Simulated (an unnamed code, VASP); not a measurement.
# TaS2: VASP beside the unnamed code

```
S Ta
1.0
     3.26777    0.00000    0.00000
    -1.63389    2.82997    0.00000
     0.00000    0.00000   24.68000
S Ta
2 1
Direct
  0.66667 0.33333 0.57477
  0.66667 0.33333 0.70161
  0.33333 0.66667 0.63806
```

Alike in both runs: task single point; functional PBEsol; dispersion D4; k mesh 12 × 12 × 1; occupations gaussian, width 0.04 eV; no spin polarisation.

|  | VASP | unnamed code |
| --- | --- | --- |
| version | VASP 6.6.1 | unnamed code |
| potentials or method | VASP PAW PBE potentials, release 64 (S, Ta_pv), cutoff 400 eV | scalar-relativistic, plane waves, PAW |
| valence electrons in the cell | 23 | 25 |

VASP gave:

* gap on the k mesh at the Fermi level (eV): none
* rms of the force components (eV/Å): 0.035

Task: Which values does the unnamed code return?

Result: gap on the k mesh at the Fermi level (eV): none; rms of the force components (eV/Å): 0.033.

VASP's potentials were made for PBE, not for PBEsol. A gap of «none» marks a metal or a gap that the smearing closes. VASP's potentials hold 23 valence electrons a cell and the unnamed code's 25, so a difference there can come from the potentials and not from the codes.

Spin-orbit coupling is off throughout.

Cost of the runs:

- unnamed code: 4.6 s of wall time on 2 threads of an Intel Xeon Platinum 8259CL (Skylake/Cascade Lake), started by `dft run input.yaml --threads 2 --pin off --max-ram 5120MiB --backend cpu --events-out ev --progress --plain --runs-dir out`.

Each time is that of a single run on a host shared with other jobs, which can slow it. A run may also have computed things that aren't shown. The unnamed code was a development build.
